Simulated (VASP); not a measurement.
# ZnIn2O6 (P-3m1) in VASP: notebook

The runs below take ZnIn2O6 through single point, with PBE.

All numbers are computed with VASP 6.6.1; they aren't measurements. Logs are shortened: lines on timing, memory, paths and dates and some standing lists are left out, and cuts for length are marked.

**1. The cell of the first run**

The structure is trigonal, space group P-3m1 (No. 164). The conventional cell has a = 6.051 Å, b = 6.051 Å, c = 3.271 Å, α = 90.00°, β = 90.00°, γ = 120.00°. Zn (site symmetry -3m) has 6 O at 2.10 Å within 2.8 Å. Within 2.9 Å of In (site symmetry 3m) lie 6 O at 2.22 to 2.25 Å. Within 2.8 Å of O (site symmetry m) lie 1 Zn at 2.10 Å and 2 In at 2.22 to 2.25 Å and 6 O at 2.45 to 2.68 Å.

**2. Single point, PBE, collinear spin, ferromagnetic start**

Contents of INCAR:

```
SYSTEM = ZnIn2O6
PREC     = Accurate       ! precision mode
ENCUT    = 520            ! plane-wave cutoff, eV
EDIFF    = 1E-6           ! SCF threshold, eV
ISMEAR   = 0              ! smearing method
SIGMA    = 0.1            ! smearing width, eV
LREAL    = .False.        ! projectors in reciprocal space
LASPH    = .True.         ! aspherical terms in the spheres
NELM     = 150            ! most SCF steps
ALGO     = Normal         ! electronic algorithm
ISIF     = 2              ! what is computed and relaxed
LWAVE    = .False.        ! write WAVECAR
LCHARG   = .False.        ! write CHGCAR
ISPIN    = 2              ! spin polarisation
MAGMOM   = 0 0 0 0.7 0.7 0.7 0.7 0.7 0.7 ! initial moments
LORBIT   = 11             ! projections on sites
GGA      = PE             ! functional
NBANDS   = 51             ! bands
```

Contents of KPOINTS:

```
Automatic mesh
0
Gamma
  3 3 6
  0 0 0
```

Contents of POSCAR:

```
ZnIn2O6
1.0
    6.0514962771      0.0000000000      0.0000000000
   -3.0257481386      5.2407495069      0.0000000000
    0.0000000000      0.0000000000      3.2706326878
Zn In O
1 2 6
Direct
    0.0000000000      0.0000000000      0.5000000000
    0.3333333333      0.6666666667      0.7718491583
    0.6666666667      0.3333333333      0.2281508417
    0.8115895450      0.6231790899      0.7219547239
    0.3768209101      0.1884104550      0.7219547239
    0.8115895450      0.1884104550      0.7219547239
    0.1884104550      0.3768209101      0.2780452761
    0.6231790899      0.8115895450      0.2780452761
    0.1884104550      0.8115895450      0.2780452761
```

Potentials or basis: VASP PAW PBE potentials, release 64 (Zn, In_d, O).

The run is started by

```
$ cat potpaw_PBE.64/Zn/POTCAR potpaw_PBE.64/In_d/POTCAR potpaw_PBE.64/O/POTCAR > POTCAR
$ mpirun -np 1 vasp_std > vasp.out
```

OUTCAR:

```text
SYSTEM = ZnIn2O6
   PREC = Accurate
   ENCUT = 520
   EDIFF = 1E-6
   ISMEAR = 0
   LREAL = .False.
   LASPH = .True.
   NELM = 150
   ISIF = 2
   ISPIN = 2
   LORBIT = 11
   GGA = PE

 ion  position               nearest neighbor table
   1  0.000  0.000  0.500-   6 2.10   9 2.10   8 2.10   5 2.10   4 2.10   7 2.10
   2  0.333  0.667  0.772-   8 2.22   7 2.22   9 2.22   8 2.25   7 2.25   9 2.25   3 3.80   3 3.80
                             3 3.80   3 3.92   3 3.92   3 3.92
   3  0.667  0.333  0.228-   5 2.22   4 2.22   6 2.22   5 2.25   4 2.25   6 2.25   2 3.80   2 3.80
                             2 3.80   2 3.92   2 3.92   2 3.92
   4  0.812  0.623  0.722-   1 2.10   3 2.22   3 2.25
   5  0.377  0.188  0.722-   1 2.10   3 2.22   3 2.25
   6  0.812  0.188  0.722-   1 2.10   3 2.22   3 2.25
   7  0.188  0.377  0.278-   1 2.10   2 2.22   2 2.25
   8  0.623  0.812  0.278-   1 2.10   2 2.22   2 2.25
   9  0.188  0.812  0.278-   1 2.10   2 2.22   2 2.25

  LATTYP: Found a hexagonal cell.
 ALAT       =     6.0514962771
 C/A-ratio  =     0.5404667768

  Lattice vectors:

 A1 = (   6.0514962771,   0.0000000000,   0.0000000000)
 A2 = (  -3.0257481386,   5.2407495069,   0.0000000000)
 A3 = (   0.0000000000,   0.0000000000,   3.2706326878)

Analysis of symmetry for initial positions (statically):
=====================================================================
 Subroutine PRICEL returns:
 Original cell was already a primitive cell.

 Routine SETGRP: Setting up the symmetry group for a
 hexagonal supercell.

 Subroutine GETGRP returns: Found 12 space group operations
 (whereof 12 operations were pure point group operations)
 out of a pool of 24 trial point group operations.

The static configuration has the point symmetry D_3d.

Analysis of symmetry for dynamics (positions and initial velocities):
=====================================================================
 Subroutine PRICEL returns:
 Original cell was already a primitive cell.

 Routine SETGRP: Setting up the symmetry group for a
 hexagonal supercell.

 Subroutine GETGRP returns: Found 12 space group operations
 (whereof 12 operations were pure point group operations)
 out of a pool of 24 trial point group operations.

The dynamic configuration has the point symmetry D_3d.

Analysis of structural, dynamic, and magnetic symmetry:
=====================================================================
 Subroutine PRICEL returns:
 Original cell was already a primitive cell.
[... 156 lines left out ...]
  free energy    TOTEN  =       -40.37031945 eV

  energy without entropy =      -40.35762508  energy(sigma->0) =      -40.36397227

 E-fermi :   4.2509     XC(G=0): -11.3478

 val. band max:        4.2414854891   @ k =   0.3333   0.0000   0.0000
 cond. band min:       4.2647474051   @ k =   0.0000   0.0000   0.0000
 fundamental gap:      0.0232619160
 Fermi energy:         4.2509121161

 spin component 1

 k-point     1 :       0.0000    0.0000    0.0000
  band No.  band energies     occupation
      1     -14.7064      1.00000
      2     -13.3773      1.00000
      3     -13.3773      1.00000
      4     -13.0798      1.00000
      5     -12.6305      1.00000
      6     -12.6305      1.00000
[... 717 lines left out ...]
     48      15.5432      0.00000
     49      15.5432      0.00000
 Fermi energy:         4.2509121161

 spin component 2

 k-point     1 :       0.0000    0.0000    0.0000
  band No.  band energies     occupation
      1     -13.8058      1.00000
      2     -12.3719      1.00000
      3     -12.3719      1.00000
      4     -12.1264      1.00000
      5     -11.5640      1.00000
      6     -11.5640      1.00000
[... 717 lines left out ...]
     48      15.7776      0.00000
     49      15.7776      0.00000
 [bands above 49 left out]

------------------------ aborting loop because EDIFF is reached ----------------------------------------

  FORCE on cell =-STRESS in cart. coord.  units (eV):
  Direction    XX          YY          ZZ          XY          YZ          ZX
  --------------------------------------------------------------------------------------
  -------------------------------------------------------------------------------------
  Total        0.3632382      0.3632382      0.2323564     -0.0000000      0.0000000      0.0000000
  in kB        5.6106630      5.6106630      3.5890316     -0.0000000      0.0000000      0.0000000
  external PRESSURE =       4.9367858 kB  Pullay stress =       0.0000000 kB

 VOLUME and BASIS-vectors are now :
 -----------------------------------------------------------------------------
  energy-cutoff  :      520.00
  volume of cell :      103.73
      direct lattice vectors                 reciprocal lattice vectors
     6.051496277  0.000000000  0.000000000     0.165248387  0.095406201  0.000000000
    -3.025748139  5.240749507  0.000000000     0.000000000  0.190812402  0.000000000
     0.000000000  0.000000000  3.270632688     0.000000000  0.000000000  0.305751240

 POSITION                                       TOTAL-FORCE (eV/Angst)
 -----------------------------------------------------------------------------------
      0.00000      0.00000      1.63532        -0.000000      0.000000      0.000000
     -0.00000      3.49383      2.52444        -0.000000      0.000000      0.029929
      3.02575      1.74692      0.74620        -0.000000      0.000000     -0.029929
      3.02575      3.26593      2.36125         0.000000     -0.024982      0.019381
      1.71025      0.98741      2.36125         0.021635      0.012491      0.019381
      4.34125      0.98741      2.36125        -0.021635      0.012491      0.019381
     -0.00000      1.97482      0.90938        -0.000000      0.024982     -0.019381
      1.31550      4.25334      0.90938        -0.021635     -0.012491     -0.019381
     -1.31550      4.25334      0.90938         0.021635     -0.012491     -0.019381
 -----------------------------------------------------------------------------------
    total drift:                               -0.000000      0.000000     -0.000000

  FREE ENERGIE OF THE ION-ELECTRON SYSTEM (eV)
  ---------------------------------------------------
  free  energy   TOTEN  =       -40.3703194504 eV

  energy  without entropy=      -40.3576250827  energy(sigma->0) =      -40.36397227

 total charge

# of ion       s       p       d       tot
------------------------------------------
    1        0.398   0.389   9.836  10.623
    2        0.627   0.564  10.016  11.207
    3        0.627   0.564  10.016  11.207
    4        1.595   3.269   0.000   4.864
    5        1.595   3.269   0.000   4.864
    6        1.595   3.269   0.000   4.864
    7        1.595   3.269   0.000   4.864
    8        1.595   3.269   0.000   4.864
    9        1.595   3.269   0.000   4.864
--------------------------------------------------
tot         11.221  21.128  29.868  62.218

 magnetization (x)

# of ion       s       p       d       tot
------------------------------------------
    1       -0.020  -0.013   0.086   0.053
    2       -0.027  -0.020   0.011  -0.037
    3       -0.027  -0.020   0.011  -0.037
    4        0.008   0.572   0.000   0.580
    5        0.008   0.572   0.000   0.580
    6        0.008   0.572   0.000   0.580
    7        0.008   0.572   0.000   0.580
    8        0.008   0.572   0.000   0.580
    9        0.008   0.572   0.000   0.580
--------------------------------------------------
tot         -0.029   3.380   0.108   3.459
```

Wall time 1.7 min (1 thread of Intel Xeon 8481C, shared host); peak memory 0.33 GiB.

What came out:

| Item | Value |
| --- | --- |
| Free energy | -40.3703 eV |
| Pressure | 0.5 GPa |
| Largest force | 0.032 eV/Å |
| Band gap on the k mesh | zero (filled and empty bands overlap) |
| Net moment | 4.00 μB per cell |
| Site moments | Zn +0.05; In -0.04; O +0.58 μB |
| Valence electrons inside the program's atomic spheres | Zn 10.62; In 11.21; O 4.86 |

Forces on the atoms (eV/Å):
```
Zn   0.000  0.000  0.000
In   0.000  0.000  0.030
In   0.000  0.000 -0.030
O    0.000 -0.025  0.019
O    0.022  0.012  0.019
O   -0.022  0.012  0.019
O    0.000  0.025 -0.019
O   -0.022 -0.012 -0.019
O    0.022 -0.012 -0.019
```

Stress tensor (GPa, compression positive):
```
0.56 0.00 0.00
0.00 0.56 0.00
0.00 0.00 0.36
```

Levels at points of the mesh, in eV from the Fermi level:
Spin up:
```tsv
k point	band 37	band 38	band 39	band 40	band 41	band 42
(0.00, 0.00, 0.00)	-0.84	-0.84	-0.26	1.40	4.23	6.35
(0.00, 0.00, 0.50)	-1.01	-0.60	-0.60	4.50	4.56	6.56
```
Spin down:
```tsv
k point	band 31	band 32	band 33	band 34	band 35	band 36	band 37	band 38	band 39	band 40
(0.00, 0.00, 0.00)	-1.05	-0.93	-0.19	-0.19	0.01	0.01	0.43	0.43	1.52	1.63
(0.00, 0.00, 0.50)	-0.85	-0.49	-0.09	-0.09	0.19	0.19	0.32	0.32	0.43	4.79
```

Caveat: the k points lie up to 0.40 Å⁻¹ apart; spin-orbit coupling is left out, which moves the levels of the heavy elements.

**3. Single point, PBE, collinear spin, ferromagnetic start**

This run uses another cell than the first one, of 11.47 Å³/atom.

Contents of INCAR:

```
ALGO = Normal
EDIFF = 1E-7
ENCUT = 520
GGA = PE
ISIF = 2
ISMEAR = 0
ISPIN = 2
LASPH = T
LCHARG = T
LELF = T
LORBIT = 11
LREAL = F
LVHAR = T
LWAVE = F
MAGMOM = 0 0 0 1 1 1 1 1 1
NBANDS = 51
NELM = 150
PREC = Accurate
SIGMA = 0.1
```

Contents of KPOINTS:

```
k-points
0
Gamma
  6 6 4
```

Contents of POSCAR:

```
ZnIn2O6
1.0
    6.0376622516      0.0000000000      0.0000000000
   -3.0188311258      5.2287688894      0.0000000000
    0.0000000000      0.0000000000      3.2710297902
Zn In O
1 2 6
Direct
    0.0000000000      0.0000000000      0.5000000000
    0.3333333333      0.6666666667      0.7698329408
    0.6666666667      0.3333333333      0.2301670592
    0.8116189200      0.6232378400      0.7235870621
    0.3767621600      0.1883810800      0.7235870621
    0.8116189200      0.1883810800      0.7235870621
    0.1883810800      0.3767621600      0.2764129379
    0.6232378400      0.8116189200      0.2764129379
    0.1883810800      0.8116189200      0.2764129379
```

Potentials or basis: VASP PAW PBE potentials, release 64 (Zn, In_d, O).

The run is started by

```
$ cat potpaw_PBE.64/Zn/POTCAR potpaw_PBE.64/In_d/POTCAR potpaw_PBE.64/O/POTCAR > POTCAR
$ mpirun -np 1 vasp_std > vasp.out
```

OUTCAR:

```text
EDIFF = 1E-7
   ENCUT = 520
   GGA = PE
   ISIF = 2
   ISMEAR = 0
   ISPIN = 2
   LASPH = T
   LORBIT = 11
   LREAL = F
   NELM = 150
   PREC = Accurate

 ion  position               nearest neighbor table
   1  0.000  0.000  0.500-   5 2.10   6 2.10   8 2.10   9 2.10   4 2.10   7 2.10
   2  0.333  0.667  0.770-   9 2.21   8 2.21   7 2.21   9 2.25   8 2.25   7 2.25   3 3.80   3 3.80
                             3 3.80   3 3.91   3 3.91   3 3.91
   3  0.667  0.333  0.230-   6 2.21   5 2.21   4 2.21   6 2.25   5 2.25   4 2.25   2 3.80   2 3.80
                             2 3.80   2 3.91   2 3.91   2 3.91
   4  0.812  0.623  0.724-   1 2.10   3 2.21   3 2.25
   5  0.377  0.188  0.724-   1 2.10   3 2.21   3 2.25
[... 2752 lines left out ...]
      4.33159      0.98500      2.36687         0.001989     -0.001148      0.025306
      0.00000      1.97000      0.90415         0.000000     -0.002296     -0.025306
      1.31276      4.24377      0.90415         0.001989      0.001148     -0.025306
     -1.31276      4.24377      0.90415        -0.001989      0.001148     -0.025306
 -----------------------------------------------------------------------------------
    total drift:                               -0.000000      0.000000     -0.000000

  FREE ENERGIE OF THE ION-ELECTRON SYSTEM (eV)
  ---------------------------------------------------
  free  energy   TOTEN  =       -40.3877283773 eV

  energy  without entropy=      -40.3714261405  energy(sigma->0) =      -40.37957726

 total charge

# of ion       s       p       d       tot
------------------------------------------
    1        0.400   0.393   9.835  10.627
    2        0.628   0.565  10.015  11.208
    3        0.628   0.565  10.015  11.208
    4        1.595   3.270   0.000   4.865
    5        1.595   3.270   0.000   4.865
    6        1.595   3.270   0.000   4.865
    7        1.595   3.270   0.000   4.865
    8        1.595   3.270   0.000   4.865
    9        1.595   3.270   0.000   4.865
--------------------------------------------------
tot         11.224  21.142  29.865  62.232

 magnetization (x)

# of ion       s       p       d       tot
------------------------------------------
    1       -0.021  -0.014   0.090   0.056
    2       -0.029  -0.021   0.013  -0.036
    3       -0.029  -0.021   0.013  -0.036
    4        0.008   0.573   0.000   0.581
    5        0.008   0.573   0.000   0.581
    6        0.008   0.573   0.000   0.581
    7        0.008   0.573   0.000   0.581
    8        0.008   0.573   0.000   0.581
    9        0.008   0.573   0.000   0.581
--------------------------------------------------
tot         -0.033   3.385   0.117   3.469
```

OSZICAR:

```text
N       E                     dE             d eps       ncg     rms          rms(c)
DAV:   1     0.945287562742E+03    0.94529E+03   -0.34576E+04  5059   0.203E+03
DAV:   2     0.118115125075E+03   -0.82717E+03   -0.77046E+03  5144   0.545E+02
DAV:   3    -0.355354064179E+02   -0.15365E+03   -0.14653E+03  5533   0.215E+02
[... 10 lines left out ...]
DAV:  14    -0.403877188924E+02   -0.94991E-04   -0.17610E-04  6086   0.997E-02    0.307E-02
DAV:  15    -0.403877250901E+02   -0.61977E-05   -0.39932E-05  6310   0.507E-02    0.129E-02
DAV:  16    -0.403877271390E+02   -0.20489E-05   -0.43309E-06  5486   0.122E-02    0.716E-03
DAV:  17    -0.403877282029E+02   -0.10639E-05   -0.14802E-06  5976   0.125E-02    0.358E-03
DAV:  18    -0.403877283714E+02   -0.16856E-06   -0.43592E-07  4631   0.431E-03    0.126E-03
DAV:  19    -0.403877283773E+02   -0.58926E-08   -0.74480E-08  3066   0.441E-03
   1 F= -.40387728E+02 E0= -.40379577E+02  d E =-.163022E-01  mag=     4.0000
```

Wall time 3.4 min (1 thread of Intel Xeon 8481C, shared host); peak memory 0.39 GiB.

What came out:

```
Free energy                                           : -40.3877 eV
Pressure                                              : 0.7 GPa
Largest force                                         : 0.043 eV/Å
Band gap on the k mesh                                : zero (filled and empty bands overlap)
Net moment                                            : 4.00 μB per cell
Site moments                                          : Zn +0.06; In -0.04; O +0.58 μB
Valence electrons inside the program's atomic spheres : Zn 10.63; In 11.21; O 4.87
```

Forces on the atoms (eV/Å):
```
Zn   0.000  0.000  0.000
In   0.000  0.000  0.043
In   0.000  0.000 -0.043
O    0.000  0.002  0.025
O   -0.002 -0.001  0.025
O    0.002 -0.001  0.025
O    0.000 -0.002 -0.025
O    0.002  0.001 -0.025
O   -0.002  0.001 -0.025
```

Caveat: the k points lie up to 0.48 Å⁻¹ apart; spin-orbit coupling is left out, which moves the levels of the heavy elements.

The gap in the log of VASP goes by the Fermi energy; the results here count the filled bands.